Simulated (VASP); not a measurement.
# Zn5Ga3N3O5 (P1) in VASP: notebook, part 2 of 2

VASP 6.6.1.

## Step 3: Single point, PBEsol

This run uses another cell than the first one, of 11.77 Å³/atom.

INCAR

```
  PREC = Accurate
  ENCUT = 700
  EDIFF = 1E-6
  ISMEAR = -1
  SIGMA = 0.05
  LREAL = Auto
  LASPH = True
  NELM = 120
  ALGO = Normal
  ISIF = 2
  LWAVE = False
  LCHARG = False
  GGA = PS
  NBANDS = 486
  ISYM = -1
  GGA_COMPAT = False
  KPAR = 1
```

KPOINTS

```
explicit points
1
Reciprocal
  0.25000000   0.25000000   0.25000000 1
```

POSCAR

```
Zn5Ga3N3O5
1.0
    9.6895088368      0.0000000000      0.0000000000
    0.0000000000     11.1611518022      0.0000000000
    0.0000000000      0.0000000000     10.4476862768
Zn Ga O N
30 18 30 18
Direct
    0.1645050000      0.0838690000      0.2374930000
    0.1725180000      0.0793320000      0.7537330000
    0.0021780000      0.3350730000      0.2509680000
    0.0036730000      0.3496040000      0.7479910000
    0.4965230000      0.0878680000      0.2479780000
    0.3328780000      0.3316170000      0.2443870000
    0.3258110000      0.3335720000      0.7588130000
    0.1674190000      0.5916840000      0.2440480000
    0.1678780000      0.5760700000      0.7486500000
    0.8364170000      0.0830530000      0.2553320000
    0.6668480000      0.3367730000      0.2475870000
    0.6698090000      0.3384030000      0.7540470000
    0.5023920000      0.5909130000      0.2529770000
    0.8195080000      0.5719280000      0.7464010000
    0.6745740000      0.8265890000      0.2335780000
    0.6649160000      0.8228250000      0.7564320000
    0.0106270000      0.1659520000      0.9981530000
    0.3351790000      0.1710380000      0.4859150000
    0.3217160000      0.1695080000      0.0141130000
    0.1591290000      0.4107530000      0.5068800000
    0.9960360000      0.6645630000      0.0090250000
    0.6697790000      0.1679430000      0.4922140000
    0.6644230000      0.1675140000      0.0044450000
    0.3368710000      0.6604800000      0.4962730000
    0.8440930000      0.4156390000      0.5052910000
    0.8333920000      0.4231630000      0.9993150000
    0.6631650000      0.6633060000      0.0048690000
    0.5013920000      0.9156350000      0.4961110000
    0.4948810000      0.9126030000      0.0017600000
    0.8312130000      0.9219110000      0.0085570000
    0.4952280000      0.0820340000      0.7533580000
    0.9952930000      0.8315060000      0.2310490000
    0.0086070000      0.8353000000      0.7476660000
    0.8354250000      0.0874480000      0.7465280000
    0.5045650000      0.5847860000      0.7508300000
    0.3280240000      0.8303400000      0.2390100000
    0.3284400000      0.8336070000      0.7562580000
    0.8303150000      0.5890790000      0.2510190000
    0.9944150000      0.1721980000      0.4965350000
    0.1743960000      0.4149000000      0.9983430000
    0.9947500000      0.6602720000      0.4979680000
    0.5000590000      0.4231940000      0.4985610000
    0.4933590000      0.4200640000      0.0006750000
    0.3395870000      0.6665470000      0.0040200000
    0.1682240000      0.9177530000      0.5002630000
    0.1717870000      0.9211330000      0.0014830000
    0.6679220000      0.6577410000      0.5032270000
    0.8313570000      0.9209050000      0.4937400000
    0.9945470000      0.1708390000      0.1840430000
    0.9957630000      0.1573470000      0.6835230000
    0.3458150000      0.1619500000      0.6831420000
    0.1670380000      0.4227140000      0.1793200000
    0.0006100000      0.6783460000      0.6821140000
    0.6693230000      0.1684860000      0.1898510000
    0.6626820000      0.1526350000      0.6962370000
    0.5013790000      0.4184600000      0.1815570000
    0.4992470000      0.4217900000      0.6833630000
    0.3400670000      0.6741950000      0.6925480000
    0.8329310000      0.4246190000      0.1897780000
    0.4942210000      0.9128040000      0.1957960000
    0.4900840000      0.9198560000      0.6930270000
    0.8432640000      0.9196380000      0.6872900000
    0.1585120000      0.0781090000      0.4498040000
    0.0070030000      0.3412450000      0.9484160000
    0.5021890000      0.0802490000      0.4447870000
    0.5037670000      0.0805950000      0.9304910000
    0.3430110000      0.3414480000      0.4406070000
    0.1596820000      0.5943460000      0.4447040000
    0.1711400000      0.5825670000      0.9435420000
    0.9996400000      0.8343700000      0.4461450000
    0.0045050000      0.8355320000      0.9265450000
    0.8313810000      0.0880430000      0.9238420000
    0.6537990000      0.3352960000      0.4402970000
    0.6578190000      0.3373450000      0.9463400000
    0.3250570000      0.8395270000      0.4307770000
    0.8364260000      0.5879540000      0.9337440000
    0.6744960000      0.8308310000      0.4540110000
    0.6683260000      0.8408970000      0.9381930000
    0.3314510000      0.1663130000      0.2013030000
    0.1732400000      0.4171990000      0.6890460000
    0.9947570000      0.6669120000      0.1953500000
    0.3357010000      0.6699060000      0.1858360000
    0.1632940000      0.9113150000      0.1879760000
    0.1703540000      0.9086800000      0.6805170000
    0.8310400000      0.4081940000      0.6908870000
    0.6702410000      0.6611830000      0.1890170000
    0.6604930000      0.6666900000      0.6849730000
    0.8371600000      0.9199250000      0.1934540000
    0.1678220000      0.0770460000      0.9366540000
    0.0030380000      0.3269430000      0.4346220000
    0.3362420000      0.3346060000      0.9452450000
    0.8370900000      0.0808770000      0.4496500000
    0.5037230000      0.5833400000      0.4438930000
    0.4946870000      0.5807560000      0.9324310000
    0.3268810000      0.8281500000      0.9368660000
    0.8338050000      0.5881310000      0.4383350000
```

Potentials or basis: VASP PAW PBE potentials, release 64 (Zn, Ga_d, O, N).

On the command line:

```console
$ cat potpaw_PBE.64/Zn/POTCAR potpaw_PBE.64/Ga_d/POTCAR potpaw_PBE.64/O/POTCAR potpaw_PBE.64/N/POTCAR > POTCAR
$ mpirun -np 4 vasp_std > vasp.out
```

It took 16 min on 4 MPI ranks of Intel Xeon Platinum 8259CL at 2.50GHz (Skylake/Cascade Lake), shared host; peak memory 0.68 GiB.

Results (log left out):

- Free energy: -520.5645 eV
- Pressure: 0.3 GPa
- Largest force: 0.091 eV/Å
- Band gap on the k mesh: 1.07 eV

Forces in eV/Å, atoms in the order of the input:
```
Zn   0.009 -0.012  0.000
Zn  -0.004  0.000 -0.006
Zn   0.000  0.016  0.005
Zn   0.000 -0.013  0.009
Zn  -0.003  0.004 -0.010
Zn  -0.003 -0.006 -0.001
Zn   0.010 -0.001  0.003
Zn   0.004  0.008  0.010
Zn  -0.005  0.015  0.007
Zn  -0.013 -0.006  0.015
Zn   0.005  0.003  0.007
Zn  -0.017 -0.014  0.007
Zn  -0.010  0.002 -0.001
Zn   0.008  0.004 -0.006
Zn   0.012  0.000  0.010
Zn   0.003  0.003 -0.033
Zn  -0.005  0.003 -0.017
Zn  -0.025  0.006  0.007
Zn   0.002 -0.008 -0.004
Zn  -0.011  0.002 -0.005
Zn   0.021  0.014  0.012
Zn   0.024 -0.001  0.009
Zn   0.010 -0.005 -0.007
Zn   0.010  0.010  0.008
Zn   0.000  0.004 -0.009
Zn  -0.008 -0.006 -0.014
Zn  -0.002  0.003 -0.012
Zn  -0.004 -0.025  0.008
Zn  -0.018  0.008  0.009
Zn   0.028  0.002  0.017
Ga  -0.013  0.024  0.012
Ga  -0.020 -0.006 -0.051
Ga   0.039  0.005  0.014
Ga   0.016  0.024  0.010
Ga   0.035  0.019  0.041
Ga  -0.028 -0.037 -0.027
Ga  -0.029  0.002  0.028
Ga  -0.014  0.043 -0.005
Ga  -0.034  0.044 -0.033
Ga   0.038 -0.038 -0.017
Ga  -0.042 -0.059 -0.023
Ga   0.003  0.047 -0.019
Ga  -0.040  0.007 -0.030
Ga   0.034  0.012  0.024
Ga  -0.004  0.005  0.034
Ga   0.025  0.038  0.002
Ga  -0.003 -0.038  0.014
Ga  -0.023  0.057 -0.033
O   -0.010 -0.004 -0.001
O   -0.019 -0.006 -0.012
O    0.022 -0.008 -0.009
O   -0.001  0.002 -0.023
O    0.000  0.028  0.000
O    0.013 -0.011  0.029
O   -0.010 -0.021  0.009
O   -0.008  0.020 -0.023
O   -0.008  0.005 -0.013
O    0.010  0.021  0.009
O    0.015  0.024  0.028
O   -0.016 -0.007  0.025
O   -0.008  0.003  0.010
O   -0.001 -0.002 -0.008
O   -0.023 -0.029  0.006
O    0.025  0.000 -0.005
O    0.012 -0.001 -0.006
O   -0.021  0.000 -0.041
O    0.018  0.043  0.005
O   -0.038  0.002  0.005
O    0.015  0.005  0.007
O    0.007  0.004 -0.002
O    0.001  0.007 -0.021
O    0.002 -0.001 -0.027
O   -0.018  0.036  0.018
O   -0.028  0.014  0.012
O   -0.028  0.007 -0.009
O   -0.010  0.022 -0.026
O    0.031 -0.019  0.005
O    0.011 -0.008  0.013
N    0.008 -0.006  0.015
N    0.018 -0.015 -0.005
N   -0.046  0.037  0.049
N   -0.002  0.054 -0.032
N   -0.007 -0.052 -0.007
N    0.008 -0.022 -0.024
N    0.004 -0.011 -0.009
N    0.059 -0.047  0.043
N   -0.047 -0.030 -0.060
N    0.056 -0.017  0.045
N    0.005 -0.083  0.011
N   -0.005 -0.065  0.022
N    0.012  0.058  0.029
N    0.059 -0.058  0.038
N    0.061 -0.038  0.031
N   -0.034 -0.021 -0.028
N   -0.041 -0.022 -0.022
N    0.002  0.055 -0.005
```

Stress tensor (GPa, compression positive):
```
 0.35  0.01  0.12
 0.01  0.31 -0.03
 0.12 -0.03  0.36
```

Levels at points of the mesh, in eV from the valence-band top:
| k point | band 428 | band 429 | band 430 | band 431 | band 432 | band 433 | band 434 | band 435 | band 436 | band 437 |
| --- | --- | --- | --- | --- | --- | --- | --- | --- | --- | --- |
| (0.25, 0.25, 0.25) | -0.31 | -0.27 | -0.18 | -0.05 | 0.00 | 1.07 | 2.05 | 2.25 | 2.38 | 2.87 |

Caveat: the PAW data sets were made with another functional, which shifts forces and pressure a little; a shifted mesh leaves out Γ, where band edges can lie.
